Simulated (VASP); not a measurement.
Set up this calculation in VASP 6.6.1, as the native input.

```
Task                   : single point
Functional             : PBE
Dispersion             : D3(BJ)
Potentials or basis    : VASP PAW PBE potentials, release 64 (Cl, H_h)
Cutoff                 : 1000 eV
k mesh                 : 1 × 1 × 1
Occupations            : fermi-dirac, width 0.02 eV
Spin                   : no spin polarisation
Dipole correction      : no
Further INCAR settings : LREAL = Auto; ALGO = Normal; EDIFF = 1e-06; NBANDS = 66
```

The structure of HCl lies in POSCAR:

```
HCl
1.0
    8.4901850000      0.0000000000      0.0000000000
    0.0000000000      8.4901850000      0.0000000000
    0.0000000000      0.0000000000      8.4901850000
Cl H
12 12
Direct
    0.5691984332      1.0019451873      1.1215892233
    0.2280869027      0.4928985646      0.3433494088
    0.0892088924      0.1971570702      0.6718581515
    0.2176631016      0.0971592492      0.2937274041
    0.7209736890      0.6579244151      0.9149506165
    0.1322586021      0.8663415462      0.9121473796
    0.9325945194      0.2227631082      1.0454189161
    0.7364032704      0.5032163610      0.2926202433
    0.6958152266      0.1282893129      0.4847126417
    0.4378232041      0.3704866266      0.9512160218
   -0.0458176117      0.7507374692      0.5375383457
    0.4335241223      0.8172024520      0.5354771421
    0.4271049453      1.0267031873      1.1798918398
    0.3515471100      0.4852897787      0.2475446648
   -0.0362182921      0.2116090521      0.5729792696
    0.2892516476      0.0276907983      0.4057862108
    0.8019731019      0.5673021259      0.8239514216
    0.0696333472      0.8773189277      0.7728689069
    1.0104373462      0.1682413281      0.9261753425
    0.7802067917      0.5486806236      0.1554029741
    0.6575475093      0.2243414013      0.3642323459
    0.4894239643      0.2277453318      0.9798490846
    0.0433795023      0.8486034168      0.4705668958
    0.5194233106      0.9367522616      0.5567369851
```

These files were run (other wordings do the same):

INCAR

```
SYSTEM = HCl
PREC     = Accurate       ! precision mode
ENCUT    = 1000           ! plane-wave cutoff, eV
EDIFF    = 1E-6           ! SCF threshold, eV
ISMEAR   = -1             ! smearing method
SIGMA    = 0.02           ! smearing width, eV
LREAL    = Auto         
LASPH    = .TRUE.         ! aspherical terms in the spheres
NELM     = 120            ! most SCF steps
ALGO     = Normal         ! electronic algorithm
ISIF     = 2              ! what is computed and relaxed
LWAVE    = .FALSE.        ! write WAVECAR
LCHARG   = .TRUE.         ! write CHGCAR
GGA      = PE             ! functional
IVDW     = 12             ! dispersion correction
LELF     = .TRUE.         ! ELF
LVHAR    = .TRUE.       
NBANDS   = 66             ! bands
GGA_COMPAT= .FALSE.
```

KPOINTS

```
Automatic mesh
0
G
  1 1 1
  0 0 0
```

Potentials or basis: VASP PAW PBE potentials, release 64 (Cl, H_h).

The run is started by

```sh
$ cat potpaw_PBE.64/Cl/POTCAR potpaw_PBE.64/H_h/POTCAR > POTCAR
$ mpirun -np 1 vasp_gam > vasp.out
```

It gave:

- Pressure: 0.2 GPa
- Largest force: 1.621 eV/Å
- Dispersion energy per atom: -0.062 eV

Caveat: the k points lie up to 0.74 Å⁻¹ apart; the atoms stand as in a frame of molecular dynamics.

Run time: 4 min on 1 thread of Intel(R) Xeon(R) Platinum 8259CL CPU @ 2.50GHz (Skylake/Cascade Lake), on a shared host, peak memory 1.2 GiB.
